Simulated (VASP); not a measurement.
# InP: single point with PBE+D3(BJ)

System: InP, a slab with vacuum.

```
CELL_PARAMETERS angstrom
4.20278 0.00000 0.00000
-2.10139 3.63972 0.00000
0.00000 0.00000 18.50848
ATOMIC_POSITIONS crystal
In 0.33333 0.66667 0.27038
In 0.00000 0.00000 0.58181
P 0.66667 0.33333 0.24313
P 0.33333 0.66667 0.55457
```

```
Program             : VASP 6.6.1
Task                : single point
Functional          : PBE
Dispersion          : D3(BJ)
Potentials or basis : VASP PAW PBE potentials, release 64 (In_d, P)
Cutoff              : 400 eV
k mesh              : 9 × 9 × 1
Occupations         : gaussian, width 0.05 eV
Spin                : no spin polarisation
```

* Largest force: 0.046 eV/Å
* Band gap on the k mesh: 0.14 eV (least direct gap 0.30 eV)
* Dispersion energy per atom: -0.147 eV

Forces on the atoms (eV/Å):
```
In   0.000  0.000  0.046
In   0.000  0.000 -0.031
P    0.000  0.000  0.016
P    0.000  0.000 -0.031
```

Levels at points of the mesh, in eV from the valence-band top:
```
           k point  band 14  band 15  band 16  band 17  band 18  band 19  band 20  band 21  band 22  band 23
(0.00, 0.00, 0.00)    -1.97    -1.18    -1.18    -0.16    -0.16     0.14     1.16     2.52     3.73     3.99
```

Run time: 67 s on 1 thread of Intel(R) Xeon(R) Platinum 8488C (Sapphire Rapids) (shared host), peak memory 0.32 GiB.

Caveat: semilocal functionals underestimate gaps, and a narrow one can read as zero; spin-orbit coupling is left out, which moves the levels of the heavy elements.
